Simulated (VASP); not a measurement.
# PtICl (P3m1) in VASP: further runs

The runs below take PtICl through single point, relaxation of cell and atoms, with PBE.

Everything below comes from runs of VASP 6.6.1. Logs are shortened: lines on timing, memory, paths and dates and some standing lists are left out, and cuts for length are marked.

### Step 1. The cell of the first run

It takes space group P3m1 (No. 156, trigonal). Conventional cell: a = 4.045 Å, b = 4.045 Å, c = 6.482 Å, α = 90.00°, β = 90.00°, γ = 120.00°. Within 3.0 Å of Pt (site symmetry 3m) lie 1 Cl at 2.31 Å and 3 I at 2.64 Å. Within 3.5 Å of I (site symmetry 3m) lie 3 Pt at 2.64 Å. Within 3.0 Å of Cl (site symmetry 3m) lie 1 Pt at 2.31 Å.

### Step 2. Single point, PBE

INCAR

```
SYSTEM = PtICl
PREC = Accurate
ENCUT = 520
EDIFF = 1E-6
ISMEAR = 0
SIGMA = 0.15
LREAL = .False.
LASPH = .True.
NELM = 80
ALGO = Normal
ISIF = 2
LWAVE = .False.
LCHARG = .True.
GGA = PE
LELF = .True.
LVHAR = .True.
NBANDS = 19
```

KPOINTS

```
Automatic mesh
0
Gamma
  4 4 2
  0 0 0
```

POSCAR

```
PtICl
1.0
    4.0449758957      0.0000000000      0.0000000000
   -2.0224879478      3.5030518833      0.0000000000
    0.0000000000      0.0000000000      6.4819470084
Pt I Cl
1 1 1
Direct
    0.3333333333      0.6666666667      0.7918211829
    0.0000000000      0.0000000000     -0.0198194571
    0.3333333333      0.6666666667      0.4358448742
```

Potentials or basis: VASP PAW PBE potentials, release 64 (Pt, I, Cl).

Run with:

```sh
> cat potpaw_PBE.64/Pt/POTCAR potpaw_PBE.64/I/POTCAR potpaw_PBE.64/Cl/POTCAR > POTCAR
> mpirun -np 1 vasp_std > vasp.out
```

OUTCAR:

```text
SYSTEM = PtICl
   PREC = Accurate
   ENCUT = 520
   EDIFF = 1E-6
   ISMEAR = 0
   LREAL = .False.
   LASPH = .True.
   NELM = 80
   ISIF = 2
   GGA = PE

 ion  position               nearest neighbor table
   1  0.333  0.667  0.792-   3 2.31   2 2.64   2 2.64   2 2.64
   2  0.000  0.000  0.980-   1 2.64   1 2.64   1 2.64
   3  0.333  0.667  0.436-   1 2.31

  LATTYP: Found a hexagonal cell.
 ALAT       =     4.0449758957
 C/A-ratio  =     1.6024686365

  Lattice vectors:

 A1 = (   4.0449758957,   0.0000000000,   0.0000000000)
 A2 = (  -2.0224879478,   3.5030518833,   0.0000000000)
 A3 = (   0.0000000000,   0.0000000000,   6.4819470084)

Analysis of symmetry for initial positions (statically):
=====================================================================
 Subroutine PRICEL returns:
 Original cell was already a primitive cell.

 Routine SETGRP: Setting up the symmetry group for a
 hexagonal supercell.

 Subroutine GETGRP returns: Found  6 space group operations
 (whereof  6 operations were pure point group operations)
 out of a pool of 24 trial point group operations.

The static configuration has the point symmetry C_3v.

Analysis of symmetry for dynamics (positions and initial velocities):
=====================================================================
 Subroutine PRICEL returns:
 Original cell was already a primitive cell.

 Routine SETGRP: Setting up the symmetry group for a
 hexagonal supercell.

 Subroutine GETGRP returns: Found  6 space group operations
 (whereof  6 operations were pure point group operations)
 out of a pool of 24 trial point group operations.

The dynamic configuration has the point symmetry C_3v.

 Subroutine INISYM returns: Found  6 space group operations
 (whereof  6 operations are pure point group operations),
 and found     1 'primitive' translations

----------------------------------------------------------------------------------------

                                     Primitive cell

  volume of cell :      91.8476

  direct lattice vectors                    reciprocal lattice vectors
     4.044975896  0.000000000  0.000000000     0.247220262  0.142732685  0.000000000
    -2.022487948  3.503051883  0.000000000     0.000000000  0.285465369  0.000000000
     0.000000000  0.000000000  6.481947008     0.000000000  0.000000000  0.154274634

  length of vectors
     4.044975896  4.044975896  6.481947008     0.285465369  0.285465369  0.154274634

  position of ions in fractional coordinates (direct lattice)
     0.333333333  0.666666667  0.791821183
     0.000000000  0.000000000  0.980180543
     0.333333333  0.666666667  0.435844874

  ion indices of the primitive-cell ions
   primitive index   ion index
                 1           1
                 2           2
                 3           3

----------------------------------------------------------------------------------------

 KPOINTS: Automatic mesh

Automatic generation of k-mesh.
 Grid dimensions read from file:
 generate k-points for:    4    4    2

 Generating k-lattice:

  Cartesian coordinates                     Fractional coordinates (reciprocal lattice)
     0.061805065  0.035683171  0.000000000     0.250000000  0.000000000  0.000000000
     0.000000000  0.071366342  0.000000000     0.000000000  0.250000000  0.000000000
     0.000000000  0.000000000  0.077137317     0.000000000  0.000000000  0.500000000

  Length of vectors
     0.071366342  0.071366342  0.077137317

  Shift w.r.t. Gamma in fractional coordinates (k-lattice)
     0.000000000  0.000000000  0.000000000

 Subroutine IBZKPT returns following result:
 ===========================================

 Found      8 irreducible k-points:

 Following reciprocal coordinates:
            Coordinates               Weight
  0.000000  0.000000  0.000000      1.000000
  0.250000  0.000000  0.000000      6.000000
  0.500000  0.000000  0.000000      3.000000
  0.250000  0.250000  0.000000      6.000000
  0.000000  0.000000  0.500000      1.000000
  0.250000  0.000000  0.500000      6.000000
  0.500000  0.000000  0.500000      3.000000
  0.250000  0.250000  0.500000      6.000000
   k-points           NKPTS =      8   k-points in BZ     NKDIM =      8   number of bands    NBANDS=     19
   number of dos      NEDOS =    301   number of ions     NIONS =      3
   total plane-waves  NPLWV =  43200
   dimension x,y,z NGX =    30 NGY =   30 NGZ =   48
   dimension x,y,z NGXF=    60 NGYF=   60 NGZF=   96
   ions per type =               1   1   1
   NGX,Y,Z   is equivalent  to a cutoff of  12.33, 12.33, 12.31 a.u.
   NGXF,Y,Z  is equivalent  to a cutoff of  24.66, 24.66, 24.62 a.u.
 SYSTEM =  PtICl
   PREC   = accura    normal or accurate (medium, high low for compatibility)
   ISTART =      0    job   : 0-new  1-cont  2-samecut
   ICHARG =      2    charge: 1-file 2-atom 10-const
   ISPIN  =      1    spin polarized calculation?
   LNONCOLLINEAR =      F non collinear calculations
   LSORBIT =      F    spin-orbit coupling
   LASPH  =      T    aspherical Exc in radial PAW
   ENCUT  =  520.0 eV  38.22 Ry    6.18 a.u.   7.52  7.52 12.05*2*pi/ulx,y,z
   NELM   =     80;   NELMIN=  2; NELMDL= -5     # of ELM steps
   EDIFF  = 0.1E-05   stopping-criterion for ELM
   LREAL  =      F    real-space projection
   EDIFFG = 0.1E-04   stopping-criterion for IOM
   NSW    =      0    number of steps for IOM
   IBRION =     -1    ionic relax: 0-MD 1-quasi-New 2-CG
   NFREE  =      0    steps in history (QN), initial steepest desc. (CG)
   ISIF   =      2    stress and relaxation
   ISYM   =      2    0-nonsym 1-usesym 2-fastsym
   POTIM  = 0.5000    time-step for ionic-motion
   TEBEG  =    0.0;   TEEND  =   0.0 temperature during run
   PSTRESS=    0.0 pullay stress
   NELECT =      24.0000    total number of electrons
   NUPDOWN=      -1.0000    fix difference up-down
   EMIN   =  10.00;   EMAX   =-10.00  energy-range for DOS
   EFERMI =   0.00;   METHOD = LEGACY
   ISMEAR =     0;   SIGMA  =   0.15  broadening in eV -4-tet -1-fermi 0-gaus
   EFERMI_NEDOS =   21; number of points for ismear=-14 and -15
   IALGO  =     38    algorithm
   IMIX   =      4    mixing-type and parameters
     AMIX     =   0.40;   BMIX     =  1.00
     AMIX_MAG =   1.60;   BMIX_MAG =  1.00
  volume/ion in A,a.u.               =      30.62       206.61
  Fermi-wavevector in a.u.,A,eV,Ry     =   1.046621  1.977826 14.904020  1.095415
  Thomas-Fermi vector in A             =   2.181466
   LORBIT       =      0    0 simple, 1 ext, 2 COOP (PROOUT), +10 PAW based schemes
   GGA     = PE    functional components
   LHFCALC =     F    Hartree Fock is set to
   AEXX    =    0.0000 exact exchange contribution
   IVDW    =     0    specifies the selected vdW correction
   LEPSILON=     F    determine dielectric tensor
   LRPA    =     F    only Hartree local field effects (RPA)
 non-spin polarized calculation
 Gauss-broadening in eV      SIGMA  =   0.15
  energy-cutoff  :      520.00
  volume of cell :       91.85
 maximum number of plane-waves:      2503
   NGX = 15   NGY = 15   NGZ = 25

 number of electron      23.9999996 magnetization

 Free energy of the ion-electron system (eV)
  ---------------------------------------------------
  ext. energy  EPLUGINS =         0.00000000
  ---------------------------------------------------
  free energy    TOTEN  =        -9.18258826 eV

  energy without entropy =       -9.13793789  energy(sigma->0) =       -9.16026307

 E-fermi :   3.1787     XC(G=0):  -8.6352

 val. band max:        3.1740373338   @ k =   0.2500   0.2500   0.0000
 cond. band min:       3.1829928997   @ k =   0.2500   0.0000   0.5000
 fundamental gap:      0.0089555659
 Fermi energy:         3.1786600587

 k-point     1 :       0.0000    0.0000    0.0000
  band No.  band energies     occupation
      1     -11.5425      2.00000
      2     -10.9404      2.00000
      3      -2.0764      2.00000
      4      -1.6810      2.00000
      5      -1.6810      2.00000
      6      -1.3028      2.00000
[... 11 lines left out ...]
     18      11.5001      0.00000
     19      13.1983      0.00000

 k-point     2 :       0.2500    0.0000    0.0000
  band No.  band energies     occupation
      1     -11.3590      2.00000
      2     -10.8151      2.00000
      3      -2.3374      2.00000
      4      -1.6435      2.00000
      5      -1.5748      2.00000
      6      -1.1980      2.00000
[... 11 lines left out ...]
     18      11.5151      0.00000
     19      12.5535      0.00000

 k-point     3 :       0.5000    0.0000    0.0000
  band No.  band energies     occupation
      1     -11.1947      2.00000
      2     -10.6421      2.00000
      3      -2.9221      2.00000
      4      -1.6429      2.00000
      5      -1.2533      2.00000
      6      -0.9778      2.00000
[... 11 lines left out ...]
     18      11.8564      0.00000
     19      12.4944      0.00000

 k-point     4 :       0.2500    0.2500    0.0000
  band No.  band energies     occupation
      1     -11.1964      2.00000
      2     -10.6437      2.00000
      3      -2.5873      2.00000
      4      -1.9869      2.00000
      5      -1.2302      2.00000
      6      -0.9415      2.00000
[... 11 lines left out ...]
     18      11.4402      0.00000
     19      12.1374      0.00000

 k-point     5 :       0.0000    0.0000    0.5000
  band No.  band energies     occupation
      1     -11.3038      2.00000
      2     -11.2056      2.00000
      3      -2.1974      2.00000
      4      -1.6925      2.00000
      5      -1.6925      2.00000
      6      -0.9835      2.00000
[... 11 lines left out ...]
     18      10.4660      0.00000
     19      12.2040      0.00000

 k-point     6 :       0.2500    0.0000    0.5000
  band No.  band energies     occupation
      1     -11.2337      2.00000
      2     -10.9512      2.00000
      3      -2.5298      2.00000
      4      -1.7959      2.00000
      5      -1.6695      2.00000
      6      -0.8060      2.00000
[... 11 lines left out ...]
     18      11.1825      0.00000
     19      11.4665      0.00000

 k-point     7 :       0.5000    0.0000    0.5000
  band No.  band energies     occupation
      1     -11.1654      2.00000
      2     -10.6628      2.00000
      3      -3.1536      2.00000
      4      -1.6858      2.00000
      5      -1.5266      2.00000
      6      -0.6620      2.00000
[... 11 lines left out ...]
     18      11.4300      0.00000
     19      12.4450      0.00000

 k-point     8 :       0.2500    0.2500    0.5000
  band No.  band energies     occupation
      1     -11.1656      2.00000
      2     -10.6666      2.00000
      3      -2.8520      2.00000
      4      -2.1166      2.00000
      5      -1.3245      2.00000
      6      -0.8082      2.00000
[... 11 lines left out ...]
     18      11.8781      0.00000
     19      12.6903      0.00000

------------------------ aborting loop because EDIFF is reached ----------------------------------------

  FORCE on cell =-STRESS in cart. coord.  units (eV):
  Direction    XX          YY          ZZ          XY          YZ          ZX
  --------------------------------------------------------------------------------------
  -------------------------------------------------------------------------------------
  Total       -0.0847826     -0.0847826     -0.0701002     -0.0000000      0.0000000     -0.0000000
  in kB       -1.4789356     -1.4789356     -1.2228174     -0.0000000      0.0000000     -0.0000000
  external PRESSURE =      -1.3935628 kB  Pullay stress =       0.0000000 kB

 VOLUME and BASIS-vectors are now :
 -----------------------------------------------------------------------------
  energy-cutoff  :      520.00
  volume of cell :       91.85
      direct lattice vectors                 reciprocal lattice vectors
     4.044975896  0.000000000  0.000000000     0.247220262  0.142732685  0.000000000
    -2.022487948  3.503051883  0.000000000     0.000000000  0.285465369  0.000000000
     0.000000000  0.000000000  6.481947008     0.000000000  0.000000000  0.154274634

 POSITION                                       TOTAL-FORCE (eV/Angst)
 -----------------------------------------------------------------------------------
     -0.00000      2.33537      5.13254        -0.000000      0.000000      0.013509
      0.00000      0.00000      6.35348        -0.000000      0.000000     -0.039544
     -0.00000      2.33537      2.82512         0.000000     -0.000000      0.026035
 -----------------------------------------------------------------------------------
    total drift:                                0.000000     -0.000000      0.001325

  FREE ENERGIE OF THE ION-ELECTRON SYSTEM (eV)
  ---------------------------------------------------
  free  energy   TOTEN  =        -9.1825882596 eV

  energy  without entropy=       -9.1379378887  energy(sigma->0) =       -9.16026307
```

It took 35 s on 1 thread of Intel Xeon 8259CL, shared host; peak memory 0.2 GiB.

Results:

```
Free energy            : -9.1826 eV
Pressure               : -0.1 GPa
Largest force          : 0.040 eV/Å
Band gap on the k mesh : zero (band 12 reaches 3.87 eV, above the bottom of band 13 at 3.00 eV)
```

Forces on the atoms (eV/Å):
```
Pt   0.000  0.000  0.014
I    0.000  0.000 -0.040
Cl   0.000  0.000  0.026
```

Levels at points of the mesh, in eV from the Fermi level:
```tsv
k point	band 9	band 10	band 11	band 12	band 13	band 14
(0.00, 0.00, 0.00)	-1.37	-1.37	0.32	0.69	0.69	2.07
(0.50, 0.00, 0.00)	-1.96	-1.94	-1.23	-1.19	0.15	3.43
(0.00, 0.00, 0.50)	-1.21	-1.21	-0.30	0.56	0.56	2.91
(0.50, 0.00, 0.50)	-2.07	-1.75	-1.11	-0.64	-0.17	3.18
```

Caveat: the k points lie up to 0.48 Å⁻¹ apart; spin-orbit coupling is left out, which moves the levels of the heavy elements; this functional lacks dispersion, which binds the layers, so the pressure and a relaxed spacing across them are unreliable.

### Step 3. Relaxation of cell and atoms, PBE

This run uses another cell than the first one, of 36.00 Å³/atom, 1.176 times its volume.

INCAR

```
SYSTEM = PtICl
ALGO = Normal
EDIFF = 1E-7
EDIFFG = -0.08
ENCUT = 600
GGA = PE
IBRION = 2
ISIF = 3
ISMEAR = 0
LASPH = .TRUE.
LCHARG = .FALSE.
LREAL = .FALSE.
LWAVE = .FALSE.
NELM = 100
NSW = 36
PREC = Accurate
SIGMA = 0.15
```

KPOINTS

```
k-points
0
G
  4 4 2
  0 0 0
```

POSCAR

```
PtICl
1.0
    4.3267879800      0.0000000000      0.0000000000
   -2.1633939900      3.7471083000      0.0000000000
    0.0000000000      0.0000000000      6.6608395800
Pt I Cl
1 1 1
Direct
    0.3333333300      0.6666666700      0.7460324600
    0.0000000000      0.0000000000      0.1017845200
    0.3333333300      0.6666666700      0.3600296200
```

Potentials or basis: VASP PAW PBE potentials, release 64 (Pt, I, Cl).

Run with:

```sh
> cat potpaw_PBE.64/Pt/POTCAR potpaw_PBE.64/I/POTCAR potpaw_PBE.64/Cl/POTCAR > POTCAR
> mpirun -np 1 vasp_std > vasp.out
```

It took 12 min on 1 thread of Intel Xeon 8259CL, shared host; peak memory 0.27 GiB.

The run converged. Its results:

```
Free energy                            : -9.6095 eV
Relaxed volume                         : 30.05 Å³/atom
Relaxed cell                           : a = 4.521 Å, b = 4.521 Å, c = 5.092 Å, α = 90.00°, β = 90.00°, γ = 120.00°
Space group after relaxing (to 0.05 Å) : P3m1 (No. 156)
Energy gained by relaxing              : 1084.7 meV/atom
Ionic steps                            : 27
Pressure after relaxing                : 0.1 GPa
Largest force after relaxing           : 0.060 eV/Å
Band gap on the k mesh                 : zero (band 12 reaches 4.23 eV, above the bottom of band 13 at 2.63 eV)
```

Forces on the atoms (eV/Å):
```
Pt   0.000  0.000  0.052
I    0.000  0.000 -0.060
Cl   0.000  0.000  0.008
```

Stress tensor (GPa, compression positive):
```
0.09 0.00 0.00
0.00 0.09 0.00
0.00 0.00 0.02
```

The path:
| step | energy change (eV) | largest force (eV/Å) | pressure (GPa) | volume (Å³) |
| --- | --- | --- | --- | --- |
| 1 | 0.0000 | 3.0529 | -5.39 | 107.99 |
| 2 | -1.4025 | 3.1111 | 0.44 | 89.72 |
| 3 | -1.4024 | 3.2741 | 0.71 | 89.43 |
| 4 | -2.1439 | 2.4431 | 2.20 | 83.60 |
| 5 | -2.3292 | 1.7027 | 7.04 | 79.04 |
| 6 | -2.4580 | 1.2762 | -1.18 | 91.13 |
| 7 | -2.5716 | 0.9809 | 1.36 | 85.00 |
| 8 | -2.6478 | 0.6814 | -0.63 | 89.58 |
| 9 | -2.6702 | 0.8286 | -2.02 | 94.24 |
| 10 | -2.7295 | 0.9287 | -1.13 | 94.31 |
| 11 | -2.7605 | 1.9754 | 0.36 | 94.39 |
| 12 | -2.7928 | 2.0781 | 0.57 | 94.54 |
| 13 | -2.8645 | 2.1299 | 1.26 | 95.00 |
| 14 | -2.8549 | 2.4640 | 2.55 | 95.86 |
| 15 | -2.9399 | 1.4209 | 0.78 | 97.86 |
| 16 | -2.9545 | 0.8592 | -0.39 | 99.43 |
| 17 | -2.9546 | 0.8980 | -0.30 | 99.30 |
| 18 | -2.9727 | 0.8812 | -0.35 | 98.89 |
| 19 | -3.0256 | 0.8363 | -0.48 | 97.65 |
| 20 | -3.1234 | 0.7613 | -0.58 | 95.19 |
| 21 | -3.2415 | 0.4642 | 0.30 | 90.30 |
| 22 | -3.2411 | 0.4131 | 0.64 | 89.51 |
| 23 | -3.2423 | 0.4421 | 0.47 | 89.90 |
| 24 | -3.2445 | 0.2912 | -0.60 | 90.97 |
| 25 | -3.2531 | 0.0950 | -0.16 | 90.45 |
| 26 | -3.2531 | 0.0948 | -0.08 | 90.44 |
| 27 | -3.2540 | 0.0598 | 0.07 | 90.15 |

Final structure:
```
Pt I Cl
1.0
     4.52148    0.00000    0.00000
    -2.26074    3.91571    0.00000
     0.00000    0.00000    5.09178
Pt I Cl
1 1 1
Cartesian
  0.0000 2.6105 4.4095
  0.0000 0.0000 4.8512
  0.0000 2.6105 1.9811
```

Levels at points of the mesh, in eV from the Fermi level:
```csv
k point,band 9,band 10,band 11,band 12,band 13,band 14,band 15,band 16
"(0.00, 0.00, 0.00)",-1.73,-1.73,-0.32,1.36,1.36,1.60,5.54,6.48
"(0.50, 0.00, 0.00)",-1.98,-1.78,-1.22,-0.28,-0.24,3.64,6.92,7.70
"(0.00, 0.00, 0.50)",-0.41,-0.41,0.33,1.10,1.10,4.62,5.95,5.95
"(0.50, 0.00, 0.50)",-1.04,-0.87,-0.61,-0.34,1.83,5.10,5.94,8.44
```

Caveat: the k points lie up to 0.62 Å⁻¹ apart in the final cell; the volume moved by over 15 % at a fixed basis, so the end points are rough; spin-orbit coupling is left out, which moves the levels of the heavy elements; the relaxation stopped at a loose force limit of 0.08 eV/Å, so its end isn't a converged minimum.
